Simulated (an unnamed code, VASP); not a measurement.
## PbSe: VASP beside the unnamed code

Contents of INCAR:

```
PREC = Accurate
ENCUT = 520
EDIFF = 1E-6
ISMEAR = -1
SIGMA = 0.02
LREAL = F
LASPH = T
NELM = 150
ALGO = Normal
ISIF = 2
LWAVE = F
LCHARG = F
LNONCOLLINEAR = T
MAGMOM = 0 0 0 0 0 0 0 0 0 0 0 0
LORBIT = 11
LSORBIT = T
GGA_COMPAT = F
LORBMOM = T
GGA = PE
NBANDS = 54
```

The input KPOINTS:

```
Automatic mesh
0
Gamma
  6 6 4
```

POSCAR

```
PbSe
1.0
    5.1741442875      0.0000000001      0.0000000000
   -2.5870721438      4.4809403958      0.0000000000
    0.0000000000      0.0000000000      6.2147753187
Pb Se
2 2
Direct
    0.3333333333      0.6666666667     -0.0648967816
    0.6666666667      0.3333333333      0.4351032184
    0.3333333333      0.6666666667      0.4398967816
    0.6666666667      0.3333333333      0.9398967816
```

Input for the unnamed code:

```yaml
crystal:
  lattice:
    - [5.1741442875, 1.0e-10, 0.0]
    - [-2.5870721438, 4.4809403958, 0.0]
    - [0.0, 0.0, 6.2147753187]
  atoms:
    - { symbol: Pb, position: [0.3333333333, 0.6666666667, -0.0648967816] }
    - { symbol: Pb, position: [0.6666666667, 0.3333333333, 0.4351032184] }
    - { symbol: Se, position: [0.3333333333, 0.6666666667, 0.4398967816] }
    - { symbol: Se, position: [0.6666666667, 0.3333333333, 0.9398967816] }
kpoints:
  mp_grid: { grid: [6, 6, 4] }
  band_path:
    path:
      - [0.0, 0.0, 0.0]
      - [0.5, 0.0, 0.0]
      - [0.3333333333, 0.3333333333, 0.0]
      - [0.0, 0.0, 0.5]
      - [0.5, 0.0, 0.5]
      - [0.3333333333, 0.3333333333, 0.5]
    npoints: 1
hamiltonian:
  xc: pbe
scf:
  occupations: { method: fermi_dirac, width: 0.02 }
  n_extra_bands: 10
magnetization:
  noncollinear: true
  spin_orbit: true
output:
  forces: true
  stress: true
  eigenvalues: true
```

Alike in both runs: task single point; functional PBE; k mesh 6 × 6 × 4; occupations fermi-dirac, width 0.02 eV; non-collinear spin, spin-orbit coupling.

|  | VASP | unnamed code |
| --- | --- | --- |
| version | VASP 6.6.1 | unnamed code |
| potentials or method | VASP PAW PBE potentials, release 64 (Pb_d, Se) | plane waves, PAW |
| plane-wave cutoff (eV) | 520 | 420 |
| valence electrons in the cell | 40 | 60 |

```tsv
	VASP	unnamed code	unnamed code less VASP
pressure (GPa)	0.7	0.7	-0.05
traceless stress, the component that is largest in VASP (GPa)	0.16	0.19	+0.030
```

VASP's potentials hold 40 valence electrons a cell and the unnamed code's 60, so a difference there can come from the potentials and not from the codes.

How long it took:

- unnamed code: 39 s of wall time on 2 threads of an Arm Neoverse V1, started by `dft run input.yaml --threads 2 --pin off --max-ram 2211MiB --backend cpu --events-out ev --progress --plain --runs-dir out`.

Each run was timed once on a host shared with other jobs, which can slow it. A time includes anything else that the run computed. The unnamed code was a development build.
